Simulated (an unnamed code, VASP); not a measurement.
**Two plane-wave programs on InSb**

```
In Sb
1.0
    -0.02680    3.23059    3.25739
     3.23059   -0.02680    3.25739
     3.20379    3.20379    0.00000
In Sb
1 1
Direct
  0.99868 0.99868 0.00132
  0.25132 0.25132 0.24868
```

Change from the starting cell: strained cell.

Alike in both runs: task relaxation of the atoms; functional LDA; k mesh 10 × 10 × 10; occupations gaussian, width 0.1 eV; no spin polarisation.

|  | VASP | unnamed code |
| --- | --- | --- |
| version | VASP 6.6.1 | unnamed code |
| potentials or method | VASP PAW LDA potentials, release 64 (In_d, Sb), cutoff 450 eV | scalar-relativistic, plane waves, PAW |
| valence electrons in the cell | 18 | 28 |

|  | VASP | unnamed code | unnamed code less VASP |
| --- | --- | --- | --- |
| gap on the k mesh at the Fermi level, each at its own relaxed structure (eV) | 0.10 | 0.10 | 0.000 |

LDA's correlation is that of Perdew and Zunger in VASP and of Perdew and Wang (1992) in the unnamed code. VASP's potentials hold 18 valence electrons a cell and the unnamed code's 28, so a difference there can come from the potentials and not from the codes. The unnamed code's warnings: stress scf threshold loose.

Spin-orbit coupling is off throughout.

Time and hardware:

|  | VASP | unnamed code |
| --- | --- | --- |
| wall time | not given | 12 s |
| run on | 1 core | 4 threads |
| processor | Intel Xeon 8259CL | Intel Xeon Platinum 8488C (Sapphire Rapids) |
| launch command | `mpirun -np 1 vasp_std > vasp.out` | `dft run input.yaml --threads 4 --pin off --max-ram 8192MiB --backend cpu --events-out ev --progress --plain --runs-dir out` |

Each run was timed once on a host shared with other jobs, which can slow it. The unnamed code's time covers its whole relaxation, of 3 steps. The unnamed code was a development build.
